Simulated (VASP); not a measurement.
# CdPtC6N6 (Fm-3m) in VASP: relaxation of the atoms with PBE

Aim: the relaxation of the atoms of CdPtC6N6 with PBE.

All numbers are computed with VASP 6.6.1; they aren't measurements. Logs are shortened: lines on timing, memory, paths and dates and some standing lists are left out, and cuts for length are marked.

## 1. The cell of the first run

Symmetry: Fm-3m, No. 225, cubic system. Conventional cell: a = 10.929 Å, b = 10.929 Å, c = 10.929 Å, α = 90.00°, β = 90.00°, γ = 90.00°. Cd (site symmetry m-3m) has 6 N at 2.35 Å within 3.1 Å. Within 2.7 Å of Pt (site symmetry m-3m) lie 6 C at 2.03 Å. Within 1.5 Å of C (site symmetry 4mm) lie 1 N at 1.09 Å. N (site symmetry 4mm) has 1 C at 1.09 Å within 1.5 Å.

## 2. Relaxation of the atoms, PBE

The input, INCAR:

```
PREC = Accurate
ENCUT = 520
EDIFF = 1E-6
ISMEAR = -1
SIGMA = 0.05
LREAL = F
LASPH = T
NELM = 100
ALGO = Normal
ISIF = 2
LWAVE = F
LCHARG = F
GGA = PE
IBRION = 2
NSW = 80
EDIFFG = -0.02
KPAR = 2
```

The input, KPOINTS:

```
regular mesh
0
Gamma
  5 5 5
```

The input, POSCAR:

```
CdPtC6N6
1.0
    0.0000000000      5.4645000000      5.4645000000
    5.4645000000      0.0000000000      5.4645000000
    5.4645000000      5.4645000000      0.0000000000
Cd Pt C N
1 1 6 6
Direct
    0.5000000000      0.5000000000      0.5000000000
    0.0000000000      0.0000000000      0.0000000000
    0.1855000000      0.1855000000      0.8145000000
    0.8145000000      0.8145000000      0.1855000000
    0.8145000000      0.1855000000      0.1855000000
    0.1855000000      0.8145000000      0.8145000000
    0.1855000000      0.8145000000      0.1855000000
    0.8145000000      0.1855000000      0.8145000000
    0.2854000000      0.2854000000      0.7146000000
    0.7146000000      0.7146000000      0.2854000000
    0.7146000000      0.2854000000      0.2854000000
    0.2854000000      0.7146000000      0.7146000000
    0.2854000000      0.7146000000      0.2854000000
    0.7146000000      0.2854000000      0.7146000000
```

Potentials or basis: VASP PAW PBE potentials, release 64 (Cd, Pt, C, N).

The run is started by

```sh
cat potpaw_PBE.64/Cd/POTCAR potpaw_PBE.64/Pt/POTCAR potpaw_PBE.64/C/POTCAR potpaw_PBE.64/N/POTCAR > POTCAR
mpirun -np 2 vasp_std > vasp.out
```

OUTCAR:

```text
PREC = Accurate
   ENCUT = 520
   EDIFF = 1E-6
   ISMEAR = -1
   LREAL = F
   LASPH = T
   NELM = 100
   ISIF = 2
   GGA = PE
   IBRION = 2
   NSW = 80
   EDIFFG = -0.02

 ion  position               nearest neighbor table
   1  0.500  0.500  0.500-   9 2.35  10 2.35  11 2.35  12 2.35  13 2.35  14 2.35
   2  0.000  0.000  0.000-   3 2.03   4 2.03   5 2.03   6 2.03   7 2.03   8 2.03
   3  0.185  0.185  0.815-   9 1.09   2 2.03
   4  0.815  0.815  0.185-  10 1.09   2 2.03
   5  0.815  0.185  0.185-  11 1.09   2 2.03
   6  0.185  0.815  0.815-  12 1.09   2 2.03
   7  0.185  0.815  0.185-  13 1.09   2 2.03
   8  0.815  0.185  0.815-  14 1.09   2 2.03
   9  0.285  0.285  0.715-   3 1.09   1 2.35
  10  0.715  0.715  0.285-   4 1.09   1 2.35
  11  0.715  0.285  0.285-   5 1.09   1 2.35
  12  0.285  0.715  0.715-   6 1.09   1 2.35
  13  0.285  0.715  0.285-   7 1.09   1 2.35
  14  0.715  0.285  0.715-   8 1.09   1 2.35

  LATTYP: Found a face centered cubic cell.
 ALAT       =    10.9290000000

  Lattice vectors:

 A1 = (   0.0000000000,   5.4645000000,   5.4645000000)
 A2 = (   5.4645000000,   0.0000000000,   5.4645000000)
 A3 = (   5.4645000000,   5.4645000000,   0.0000000000)

Analysis of symmetry for initial positions (statically):
=====================================================================
 Subroutine PRICEL returns:
 Original cell was already a primitive cell.

 Routine SETGRP: Setting up the symmetry group for a
 face centered cubic supercell.

 Subroutine GETGRP returns: Found 48 space group operations
 (whereof 48 operations were pure point group operations)
 out of a pool of 48 trial point group operations.

The static configuration has the point symmetry O_h .

Analysis of symmetry for dynamics (positions and initial velocities):
=====================================================================
 Subroutine PRICEL returns:
 Original cell was already a primitive cell.

 Routine SETGRP: Setting up the symmetry group for a
 face centered cubic supercell.

 Subroutine GETGRP returns: Found 48 space group operations
 (whereof 48 operations were pure point group operations)
 out of a pool of 48 trial point group operations.

The dynamic configuration has the point symmetry O_h .

 Subroutine INISYM returns: Found 48 space group operations
 (whereof 48 operations are pure point group operations),
 and found     1 'primitive' translations

----------------------------------------------------------------------------------------

                                     Primitive cell

  volume of cell :     326.3482

  direct lattice vectors                    reciprocal lattice vectors
     0.000000000  5.464500000  5.464500000    -0.091499680  0.091499680  0.091499680
     5.464500000  0.000000000  5.464500000     0.091499680 -0.091499680  0.091499680
     5.464500000  5.464500000  0.000000000     0.091499680  0.091499680 -0.091499680

  length of vectors
     7.727970012  7.727970012  7.727970012     0.158482094  0.158482094  0.158482094

  position of ions in fractional coordinates (direct lattice)
     0.500000000  0.500000000  0.500000000
     0.000000000  0.000000000  0.000000000
     0.185500000  0.185500000  0.814500000
     0.814500000  0.814500000  0.185500000
     0.814500000  0.185500000  0.185500000
     0.185500000  0.814500000  0.814500000
     0.185500000  0.814500000  0.185500000
     0.814500000  0.185500000  0.814500000
     0.285400000  0.285400000  0.714600000
     0.714600000  0.714600000  0.285400000
     0.714600000  0.285400000  0.285400000
     0.285400000  0.714600000  0.714600000
     0.285400000  0.714600000  0.285400000
     0.714600000  0.285400000  0.714600000

  ion indices of the primitive-cell ions
   primitive index   ion index
                 1           1
                 2           2
                 3           3
                 4           4
                 5           5
                 6           6
                 7           7
                 8           8
                 9           9
                10          10
                11          11
                12          12
                13          13
                14          14

----------------------------------------------------------------------------------------

 KPOINTS: regular mesh

Automatic generation of k-mesh.
 Grid dimensions read from file:
 generate k-points for:    5    5    5

 Generating k-lattice:

  Cartesian coordinates                     Fractional coordinates (reciprocal lattice)
    -0.018299936  0.018299936  0.018299936     0.200000000  0.000000000  0.000000000
     0.018299936 -0.018299936  0.018299936     0.000000000  0.200000000  0.000000000
     0.018299936  0.018299936 -0.018299936     0.000000000  0.000000000  0.200000000

  Length of vectors
     0.031696419  0.031696419  0.031696419

  Shift w.r.t. Gamma in fractional coordinates (k-lattice)
     0.000000000  0.000000000  0.000000000

 Subroutine IBZKPT returns following result:
 ===========================================

 Found     10 irreducible k-points:

 Following reciprocal coordinates:
            Coordinates               Weight
  0.000000  0.000000  0.000000      1.000000
  0.200000  0.000000  0.000000      8.000000
  0.400000  0.000000  0.000000      8.000000
  0.200000  0.200000  0.000000      6.000000
  0.400000  0.200000  0.000000     24.000000
 -0.400000  0.200000  0.000000     24.000000
 -0.200000  0.200000  0.000000     12.000000
  0.400000  0.400000  0.000000      6.000000
 -0.400000  0.400000  0.000000     12.000000
 -0.400000  0.400000  0.200000     24.000000
   k-points           NKPTS =     10   k-points in BZ     NKDIM =     10   number of bands    NBANDS=     46
   number of dos      NEDOS =    301   number of ions     NIONS =     14
   total plane-waves  NPLWV = 216000
   dimension x,y,z NGX =    60 NGY =   60 NGZ =   60
   dimension x,y,z NGXF=   120 NGYF=  120 NGZF=  120
   ions per type =               1   1   6   6
   NGX,Y,Z   is equivalent  to a cutoff of  12.91, 12.91, 12.91 a.u.
   NGXF,Y,Z  is equivalent  to a cutoff of  25.81, 25.81, 25.81 a.u.
 SYSTEM =  unknown system
   PREC   = accura    normal or accurate (medium, high low for compatibility)
   ISTART =      0    job   : 0-new  1-cont  2-samecut
   ICHARG =      2    charge: 1-file 2-atom 10-const
   ISPIN  =      1    spin polarized calculation?
   LNONCOLLINEAR =      F non collinear calculations
   LSORBIT =      F    spin-orbit coupling
   LASPH  =      T    aspherical Exc in radial PAW
   ENCUT  =  520.0 eV  38.22 Ry    6.18 a.u.  14.37 14.37 14.37*2*pi/ulx,y,z
   NELM   =    100;   NELMIN=  2; NELMDL= -5     # of ELM steps
   EDIFF  = 0.1E-05   stopping-criterion for ELM
   LREAL  =      F    real-space projection
   EDIFFG = -.2E-01   stopping-criterion for IOM
   NSW    =     80    number of steps for IOM
   IBRION =      2    ionic relax: 0-MD 1-quasi-New 2-CG
   NFREE  =      1    steps in history (QN), initial steepest desc. (CG)
   ISIF   =      2    stress and relaxation
   ISYM   =      2    0-nonsym 1-usesym 2-fastsym
   POTIM  = 0.5000    time-step for ionic-motion
   TEBEG  =    0.0;   TEEND  =   0.0 temperature during run
   PSTRESS=    0.0 pullay stress
   NELECT =      76.0000    total number of electrons
   NUPDOWN=      -1.0000    fix difference up-down
   EMIN   =  10.00;   EMAX   =-10.00  energy-range for DOS
   EFERMI =   0.00;   METHOD = LEGACY
   ISMEAR =    -1;   SIGMA  =   0.05  broadening in eV -4-tet -1-fermi 0-gaus
   EFERMI_NEDOS =   21; number of points for ismear=-14 and -15
   IALGO  =     38    algorithm
   IMIX   =      4    mixing-type and parameters
     AMIX     =   0.40;   BMIX     =  1.00
     AMIX_MAG =   1.60;   BMIX_MAG =  1.00
  volume/ion in A,a.u.               =      23.31       157.31
  Fermi-wavevector in a.u.,A,eV,Ry     =   1.007207  1.903346 13.802660  1.014467
  Thomas-Fermi vector in A             =   2.139998
   LORBIT       =      0    0 simple, 1 ext, 2 COOP (PROOUT), +10 PAW based schemes
   GGA     = PE    functional components
   LHFCALC =     F    Hartree Fock is set to
   AEXX    =    0.0000 exact exchange contribution
   IVDW    =     0    specifies the selected vdW correction
   LEPSILON=     F    determine dielectric tensor
   LRPA    =     F    only Hartree local field effects (RPA)
 conjugate gradient relaxation of ions
 non-spin polarized calculation
  energy-cutoff  :      520.00
  volume of cell :      326.35
 maximum number of plane-waves:      8802
 NGX is ok and might be reduce to    60
   NGX = 29   NGY = 29   NGZ = 29

--------------------------------------- Ionic step        1  -------------------------------------------

 number of electron      76.0000004 magnetization

 Free energy of the ion-electron system (eV)
  ---------------------------------------------------
  ext. energy  EPLUGINS =         0.00000000
  ---------------------------------------------------
  free energy    TOTEN  =      -105.41135598 eV

  energy without entropy =     -105.41135598  energy(sigma->0) =     -105.41135598

------------------------ aborting loop because EDIFF is reached ----------------------------------------

  FORCE on cell =-STRESS in cart. coord.  units (eV):
  Direction    XX          YY          ZZ          XY          YZ          ZX
  --------------------------------------------------------------------------------------
  -------------------------------------------------------------------------------------
  Total       22.5381760     22.5381760     22.5381760     -0.0000000      0.0000000     -0.0000000
  in kB      110.6491446    110.6491446    110.6491446     -0.0000000      0.0000000     -0.0000000
  external PRESSURE =     110.6491446 kB  Pullay stress =       0.0000000 kB
[... 125 lines left out ...]
  FREE ENERGIE OF THE ION-ELECTRON SYSTEM (eV)
  ---------------------------------------------------
  free  energy   TOTEN  =       -91.8654278718 eV

  energy  without entropy=      -91.8654278717  energy(sigma->0) =      -91.86542787

[... ionic steps 4 to 8 ...]

--------------------------------------- Ionic step        9  -------------------------------------------

 number of electron      76.0000007 magnetization

------------------------ aborting loop because EDIFF is reached ----------------------------------------

  FORCE on cell =-STRESS in cart. coord.  units (eV):
  Direction    XX          YY          ZZ          XY          YZ          ZX
  --------------------------------------------------------------------------------------
  -------------------------------------------------------------------------------------
  Total        4.4395932      4.4395932      4.4395932      0.0000000      0.0000000      0.0000000
  in kB       21.7957827     21.7957827     21.7957827      0.0000000      0.0000000      0.0000000
  external PRESSURE =      21.7957827 kB  Pullay stress =       0.0000000 kB
[... 81 lines left out ...]
  energy  without entropy=     -107.4509946763  energy(sigma->0) =     -107.45099468

--------------------------------------- Ionic step       11  -------------------------------------------

 number of electron      76.0000008 magnetization

 Free energy of the ion-electron system (eV)
  ---------------------------------------------------
  ext. energy  EPLUGINS =         0.00000000
  ---------------------------------------------------
  free energy    TOTEN  =      -107.45269880 eV

  energy without entropy =     -107.45269880  energy(sigma->0) =     -107.45269880

 E-fermi :  -2.8712     XC(G=0):  -6.4694

 val. band max:       -4.0807742396   @ k =  -0.4000   0.2000   0.0000
 cond. band min:       1.2690437358   @ k =   0.4000   0.4000   0.0000
 fundamental gap:      5.3498179754
 Fermi energy:        -2.8712181867

 k-point     1 :       0.0000    0.0000    0.0000
  band No.  band energies     occupation
      1     -19.4221      2.00000
      2     -19.2548      2.00000
      3     -19.2548      2.00000
      4     -19.2548      2.00000
      5     -19.2279      2.00000
      6     -19.2279      2.00000
[... 520 lines left out ...]
  FREE ENERGIE OF THE ION-ELECTRON SYSTEM (eV)
  ---------------------------------------------------
  free  energy   TOTEN  =      -107.4526988027 eV

  energy  without entropy=     -107.4526988026  energy(sigma->0) =     -107.45269880

 reached required accuracy - stopping structural energy minimisation
```

Run time: 15 min. Hardware: 2 MPI ranks of Intel Xeon Platinum 8488C (Sapphire Rapids), shared host; peak memory 0.65 GiB.

What came out:

| Property | Result |
| --- | --- |
| Free energy | -107.4527 eV |
| Pressure after relaxing | 1.8 GPa |
| Largest force after relaxing | 0.016 eV/Å |
| Band gap on the k mesh | 5.35 eV (least direct gap 5.50 eV) |

Forces in eV/Å, atoms in the order of the input:
```
Cd   0.000  0.000  0.000
Pt   0.000  0.000  0.000
C    0.000  0.000  0.006
C    0.000  0.000 -0.006
C    0.006  0.000  0.000
C   -0.006  0.000  0.000
C    0.000  0.006  0.000
C    0.000 -0.006  0.000
N    0.000  0.000 -0.016
N    0.000  0.000  0.016
N   -0.016  0.000  0.000
N    0.016  0.000  0.000
N    0.000 -0.016  0.000
N    0.000  0.016  0.000
```

Final structure:
```
Cd Pt C N
1.0
     0.00000    5.46450    5.46450
     5.46450    0.00000    5.46450
     5.46450    5.46450    0.00000
Cd Pt C N
1 1 6 6
Direct
  0.50000 0.50000 0.50000
  0.00000 0.00000 0.00000
  0.18310 0.18310 0.81690
  0.81690 0.81690 0.18310
  0.81690 0.18310 0.18310
  0.18310 0.81690 0.81690
  0.18310 0.81690 0.18310
  0.81690 0.18310 0.81690
  0.28928 0.28928 0.71072
  0.71072 0.71072 0.28928
  0.71072 0.28928 0.28928
  0.28928 0.71072 0.71072
  0.28928 0.71072 0.28928
  0.71072 0.28928 0.71072
```

Caveat: spin-orbit coupling is left out, which moves the levels of the heavy elements; an odd mesh through Γ misses points on the zone boundary, where band edges can lie.
